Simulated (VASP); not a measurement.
# InSe (P6_3/mmc) in VASP: single point with PBE

Aim: the single point of InSe with PBE.

Program: VASP 6.6.1. These are calculated values, not measurements. Logs are shortened: lines on timing, memory, paths and dates and some standing lists are left out, and cuts for length are marked.

## 1. The cell of the first run

It takes space group P6_3/mmc (No. 194, hexagonal). The conventional cell has a = 4.082 Å, b = 4.082 Å, c = 17.601 Å, α = 90.00°, β = 90.00°, γ = 120.00°. In (site symmetry 3m) has 3 Se at 2.68 Å and 1 In at 2.83 Å within 3.5 Å. Se (site symmetry 3m) has 3 In at 2.68 Å within 3.5 Å.

## 2. Single point, PBE

File INCAR:

```
PREC = Accurate
ENCUT = 500
EDIFF = 1E-6
ISMEAR = 0
SIGMA = 0.05
LREAL = F
LASPH = T
NELM = 120
ALGO = Normal
ISIF = 2
LWAVE = F
LCHARG = F
GGA = PE
NBANDS = 48
GGA_COMPAT = F
```

File KPOINTS:

```
regular mesh
0
Gamma
  9 9 2
```

File POSCAR:

```
InSe
1.0
    4.0817539402      0.0000000000      0.0000000000
   -2.0408769700      3.5349026042      0.0000000000
    0.0000000000      0.0000000000     17.6010134686
In Se
4 4
Direct
    0.3333333300      0.6666666700      0.3303039600
    0.6666666700      0.3333333300      0.8303039600
    0.6666666700      0.3333333300      0.6696960400
    0.3333333300      0.6666666700      0.1696960400
    0.3333333300      0.6666666700      0.5973247600
    0.6666666700      0.3333333300      0.0973247600
    0.6666666700      0.3333333300      0.4026752400
    0.3333333300      0.6666666700      0.9026752400
```

Potentials or basis: VASP PAW PBE potentials, release 64 (In_d, Se).

Command:

```
> cat potpaw_PBE.64/In_d/POTCAR potpaw_PBE.64/Se/POTCAR > POTCAR
> mpirun -np 1 vasp_std > vasp.out
```

OUTCAR:

```text
PREC = Accurate
   ENCUT = 500
   EDIFF = 1E-6
   ISMEAR = 0
   LREAL = F
   LASPH = T
   NELM = 120
   ISIF = 2
   GGA = PE

 ion  position               nearest neighbor table
   1  0.333  0.667  0.330-   7 2.68   7 2.68   7 2.68   4 2.83
   2  0.667  0.333  0.830-   8 2.68   8 2.68   8 2.68   3 2.83
   3  0.667  0.333  0.670-   5 2.68   5 2.68   5 2.68   2 2.83
   4  0.333  0.667  0.170-   6 2.68   6 2.68   6 2.68   1 2.83
   5  0.333  0.667  0.597-   3 2.68   3 2.68   3 2.68
   6  0.667  0.333  0.097-   4 2.68   4 2.68   4 2.68
   7  0.667  0.333  0.403-   1 2.68   1 2.68   1 2.68
   8  0.333  0.667  0.903-   2 2.68   2 2.68   2 2.68

  LATTYP: Found a hexagonal cell.
 ALAT       =     4.0817539402
 C/A-ratio  =     4.3121201637

  Lattice vectors:

 A1 = (   4.0817539402,   0.0000000000,   0.0000000000)
 A2 = (  -2.0408769700,   3.5349026042,   0.0000000000)
 A3 = (   0.0000000000,   0.0000000000,  17.6010134686)

Analysis of symmetry for initial positions (statically):
=====================================================================
 Subroutine PRICEL returns:
 Original cell was already a primitive cell.

 Routine SETGRP: Setting up the symmetry group for a
 hexagonal supercell.

 Subroutine GETGRP returns: Found 24 space group operations
 (whereof 12 operations were pure point group operations)
 out of a pool of 24 trial point group operations.

The static configuration has the point symmetry D_3d.
 The point group associated with its full space group is D_6h.

Analysis of symmetry for dynamics (positions and initial velocities):
=====================================================================
 Subroutine PRICEL returns:
 Original cell was already a primitive cell.

 Routine SETGRP: Setting up the symmetry group for a
 hexagonal supercell.

 Subroutine GETGRP returns: Found 24 space group operations
 (whereof 12 operations were pure point group operations)
 out of a pool of 24 trial point group operations.

The dynamic configuration has the point symmetry D_3d.
 The point group associated with its full space group is D_6h.

 Subroutine INISYM returns: Found 24 space group operations
 (whereof 12 operations are pure point group operations),
 and found     1 'primitive' translations

----------------------------------------------------------------------------------------

                                     Primitive cell

  volume of cell :     253.9580

  direct lattice vectors                    reciprocal lattice vectors
     4.081753940  0.000000000  0.000000000     0.244992720  0.141446613  0.000000000
    -2.040876970  3.534902604  0.000000000     0.000000000  0.282893226  0.000000000
     0.000000000  0.000000000 17.601013469     0.000000000  0.000000000  0.056814910

  length of vectors
     4.081753940  4.081753940 17.601013469     0.282893226  0.282893226  0.056814910

  position of ions in fractional coordinates (direct lattice)
     0.333333330  0.666666670  0.330303960
     0.666666670  0.333333330  0.830303960
     0.666666670  0.333333330  0.669696040
     0.333333330  0.666666670  0.169696040
     0.333333330  0.666666670  0.597324760
     0.666666670  0.333333330  0.097324760
     0.666666670  0.333333330  0.402675240
     0.333333330  0.666666670  0.902675240

  ion indices of the primitive-cell ions
   primitive index   ion index
                 1           1
                 2           2
                 3           3
                 4           4
                 5           5
                 6           6
                 7           7
                 8           8

----------------------------------------------------------------------------------------

 KPOINTS: regular mesh

Automatic generation of k-mesh.
 Grid dimensions read from file:
 generate k-points for:    9    9    2

 Generating k-lattice:

  Cartesian coordinates                     Fractional coordinates (reciprocal lattice)
     0.027221413  0.015716290  0.000000000     0.111111111 -0.000000000  0.000000000
     0.000000000  0.031432581  0.000000000     0.000000000  0.111111111  0.000000000
     0.000000000  0.000000000  0.028407455     0.000000000  0.000000000  0.500000000

  Length of vectors
     0.031432581  0.031432581  0.028407455

  Shift w.r.t. Gamma in fractional coordinates (k-lattice)
     0.000000000  0.000000000  0.000000000

 Subroutine IBZKPT returns following result:
 ===========================================

 Found     24 irreducible k-points:

 Following reciprocal coordinates:
            Coordinates               Weight
  0.000000  0.000000  0.000000      1.000000
  0.111111 -0.000000  0.000000      6.000000
  0.222222  0.000000  0.000000      6.000000
  0.333333  0.000000  0.000000      6.000000
  0.444444  0.000000  0.000000      6.000000
  0.111111  0.111111  0.000000      6.000000
[... 16 lines left out ...]
  0.333333  0.222222  0.500000     12.000000
  0.333333  0.333333  0.500000      2.000000
   k-points           NKPTS =     24   k-points in BZ     NKDIM =     24   number of bands    NBANDS=     48
   number of dos      NEDOS =    301   number of ions     NIONS =      8
   total plane-waves  NPLWV = 115200
   dimension x,y,z NGX =    30 NGY =   30 NGZ =  128
   dimension x,y,z NGXF=    60 NGYF=   60 NGZF=  256
   ions per type =               4   4
   NGX,Y,Z   is equivalent  to a cutoff of  12.22, 12.22, 12.09 a.u.
   NGXF,Y,Z  is equivalent  to a cutoff of  24.44, 24.44, 24.18 a.u.
 SYSTEM =  unknown system
   PREC   = accura    normal or accurate (medium, high low for compatibility)
   ISTART =      0    job   : 0-new  1-cont  2-samecut
   ICHARG =      2    charge: 1-file 2-atom 10-const
   ISPIN  =      1    spin polarized calculation?
   LNONCOLLINEAR =      F non collinear calculations
   LSORBIT =      F    spin-orbit coupling
   LASPH  =      T    aspherical Exc in radial PAW
   ENCUT  =  500.0 eV  36.75 Ry    6.06 a.u.   7.44  7.44 32.09*2*pi/ulx,y,z
   NELM   =    120;   NELMIN=  2; NELMDL= -5     # of ELM steps
   EDIFF  = 0.1E-05   stopping-criterion for ELM
   LREAL  =      F    real-space projection
   EDIFFG = 0.1E-04   stopping-criterion for IOM
   NSW    =      0    number of steps for IOM
   IBRION =     -1    ionic relax: 0-MD 1-quasi-New 2-CG
   NFREE  =      0    steps in history (QN), initial steepest desc. (CG)
   ISIF   =      2    stress and relaxation
   ISYM   =      2    0-nonsym 1-usesym 2-fastsym
   POTIM  = 0.5000    time-step for ionic-motion
   TEBEG  =    0.0;   TEEND  =   0.0 temperature during run
   PSTRESS=    0.0 pullay stress
   NELECT =      76.0000    total number of electrons
   NUPDOWN=      -1.0000    fix difference up-down
   EMIN   =  10.00;   EMAX   =-10.00  energy-range for DOS
   EFERMI =   0.00;   METHOD = LEGACY
   ISMEAR =     0;   SIGMA  =   0.05  broadening in eV -4-tet -1-fermi 0-gaus
   EFERMI_NEDOS =   21; number of points for ismear=-14 and -15
   IALGO  =     38    algorithm
   IMIX   =      4    mixing-type and parameters
     AMIX     =   0.40;   BMIX     =  1.00
     AMIX_MAG =   1.60;   BMIX_MAG =  1.00
  volume/ion in A,a.u.               =      31.74       214.22
  Fermi-wavevector in a.u.,A,eV,Ry     =   1.095028  2.069304 16.314571  1.199087
  Thomas-Fermi vector in A             =   2.231344
   LORBIT       =      0    0 simple, 1 ext, 2 COOP (PROOUT), +10 PAW based schemes
   GGA     = PE    functional components
   LHFCALC =     F    Hartree Fock is set to
   AEXX    =    0.0000 exact exchange contribution
   IVDW    =     0    specifies the selected vdW correction
   LEPSILON=     F    determine dielectric tensor
   LRPA    =     F    only Hartree local field effects (RPA)
 non-spin polarized calculation
 Gauss-broadening in eV      SIGMA  =   0.05
  energy-cutoff  :      500.00
  volume of cell :      253.96
 maximum number of plane-waves:      6508
 NGX is ok and might be reduce to    30

 number of electron      76.0000042 magnetization

 Free energy of the ion-electron system (eV)
  ---------------------------------------------------
  ext. energy  EPLUGINS =         0.00000000
  ---------------------------------------------------
  free energy    TOTEN  =       -28.43422445 eV

  energy without entropy =      -28.43422445  energy(sigma->0) =      -28.43422445

 E-fermi :   3.4347     XC(G=0):  -8.4930

 val. band max:        3.2184330809   @ k =   0.0000   0.0000   0.0000
 cond. band min:       3.6666094094   @ k =   0.0000   0.0000   0.0000
 fundamental gap:      0.4481763285
 Fermi energy:         3.4346839194

 k-point     1 :       0.0000    0.0000    0.0000
  band No.  band energies     occupation
      1     -11.3778      2.00000
      2     -11.3776      2.00000
      3     -11.2085      2.00000
      4     -11.2085      2.00000
      5     -11.2083      2.00000
      6     -11.2083      2.00000
[... 40 lines left out ...]
     47       8.6468      0.00000
     48       8.7062      0.00000

 k-point     2 :       0.1111   -0.0000    0.0000
  band No.  band energies     occupation
      1     -11.3777      2.00000
      2     -11.3775      2.00000
      3     -11.2438      2.00000
      4     -11.2417      2.00000
      5     -11.2067      2.00000
      6     -11.2066      2.00000
[... 40 lines left out ...]
     47       8.1533      0.00000
     48       8.4324      0.00000

 k-point     3 :       0.2222    0.0000    0.0000
  band No.  band energies     occupation
      1     -11.3903      2.00000
      2     -11.3894      2.00000
      3     -11.3044      2.00000
      4     -11.3009      2.00000
      5     -11.2612      2.00000
      6     -11.2565      2.00000
[... 1060 lines left out ...]
     47       8.2369      0.00000
     48       8.2369      0.00000

 k-point    24 :       0.3333    0.3333    0.5000
  band No.  band energies     occupation
      1     -11.4784      2.00000
      2     -11.4784      2.00000
      3     -11.3923      2.00000
      4     -11.3923      2.00000
      5     -11.3216      2.00000
      6     -11.3216      2.00000
[... 40 lines left out ...]
     47       8.8117      0.00000
     48       8.8117      0.00000

------------------------ aborting loop because EDIFF is reached ----------------------------------------

  FORCE on cell =-STRESS in cart. coord.  units (eV):
  Direction    XX          YY          ZZ          XY          YZ          ZX
  --------------------------------------------------------------------------------------
  -------------------------------------------------------------------------------------
  Total        0.4373278      0.4373278      0.4173576      0.0000000      0.0000000      0.0000000
  in kB        2.7590252      2.7590252      2.6330372      0.0000000      0.0000000      0.0000000
  external PRESSURE =       2.7170292 kB  Pullay stress =       0.0000000 kB

 VOLUME and BASIS-vectors are now :
 -----------------------------------------------------------------------------
  energy-cutoff  :      500.00
  volume of cell :      253.96
      direct lattice vectors                 reciprocal lattice vectors
     4.081753940  0.000000000  0.000000000     0.244992720  0.141446613  0.000000000
    -2.040876970  3.534902604  0.000000000     0.000000000  0.282893226  0.000000000
     0.000000000  0.000000000 17.601013469     0.000000000  0.000000000  0.056814910

 POSITION                                       TOTAL-FORCE (eV/Angst)
 -----------------------------------------------------------------------------------
     -0.00000      2.35660      5.81368         0.000000     -0.000000     -0.035177
      2.04088      1.17830     14.61419        -0.000000      0.000000     -0.035177
      2.04088      1.17830     11.78733        -0.000000      0.000000      0.035177
     -0.00000      2.35660      2.98682         0.000000     -0.000000      0.035177
     -0.00000      2.35660     10.51352         0.000000      0.000000      0.003698
      2.04088      1.17830      1.71301         0.000000      0.000000      0.003698
      2.04088      1.17830      7.08749        -0.000000      0.000000     -0.003698
     -0.00000      2.35660     15.88800        -0.000000      0.000000     -0.003698
 -----------------------------------------------------------------------------------
    total drift:                                0.000009     -0.000005      0.000007

  FREE ENERGIE OF THE ION-ELECTRON SYSTEM (eV)
  ---------------------------------------------------
  free  energy   TOTEN  =       -28.4342244542 eV

  energy  without entropy=      -28.4342244542  energy(sigma->0) =      -28.43422445
```

Wall time 9 min (1 thread of Oxide Virtual Turin-like, shared host); peak memory 0.42 GiB.

What came out:

```yaml
Free_energy: -28.4342 eV
Pressure: 0.3 GPa
Largest_force: 0.035 eV/Å
Band_gap_on_the_k_mesh: 0.45 eV
```

Forces in eV/Å, atoms in the order of the input:
```
In   0.000  0.000 -0.035
In   0.000  0.000 -0.035
In   0.000  0.000  0.035
In   0.000  0.000  0.035
Se   0.000  0.000  0.004
Se   0.000  0.000  0.004
Se   0.000  0.000 -0.004
Se   0.000  0.000 -0.004
```

Caveat: spin-orbit coupling is left out, which moves the levels of the heavy elements; this functional lacks dispersion, which binds layers or chains, so the pressure and a relaxed spacing across them are unreliable.
